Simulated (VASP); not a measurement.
Input of a VASP 6.6.1 run:

The input INCAR:

```
PREC = Accurate
ENCUT = 500
EDIFF = 1E-6
ISMEAR = -1
SIGMA = 0.05
LREAL = F
LASPH = T
NELM = 120
ALGO = Normal
ISIF = 2
LWAVE = F
LCHARG = F
GGA = PS
IVDW = 12
NBANDS = 16
GGA_COMPAT = F
```

File KPOINTS:

```
Automatic mesh
0
Gamma
  3 3 3
  0.5 0.5 0.5
```

Contents of POSCAR:

```
HgTe
1.0
   -3.0456030000      3.0456030000      1.5594100000
    3.0456030000     -3.0456030000      1.5594100000
    3.0456030000      3.0456030000     -1.5594100000
Hg Te
1 1
Direct
    0.2500000000      0.7500000000      0.5000000000
    0.0200000000      0.0000000000      0.0000000000
```

Potentials or basis: VASP PAW PBE potentials, release 64 (Hg, Te).

Command:

```sh
$ cat potpaw_PBE.64/Hg/POTCAR potpaw_PBE.64/Te/POTCAR > POTCAR
$ mpirun -np 1 vasp_std > vasp.out
```

**Question.** Estimate the band gap on the k mesh.

**Answer.** Zero (band 9 reaches 4.37 eV, above the bottom of band 10 at 3.17 eV).

**Question.** What does it give for the pressure?

**Answer.** -6.4 GPa.

Stress tensor (GPa, compression positive):
```
-6.13  0.02  0.17
 0.02 -5.56  0.22
 0.17  0.22 -7.62
```

Caveat: the k points lie up to 0.75 Å⁻¹ apart; three body term missing; the PAW data sets were made with another functional, which shifts forces and pressure a little; spin-orbit coupling is left out, which moves the levels of the heavy elements; pairwise dispersion overbinds metals, which lowers pressure and volume.

Timing: the PBEsol+D3(BJ) single point behind this (2 atoms in its input) took 37 s of wall time on one MPI rank of Intel Xeon 8259CL. The host was shared, so the time is rough.
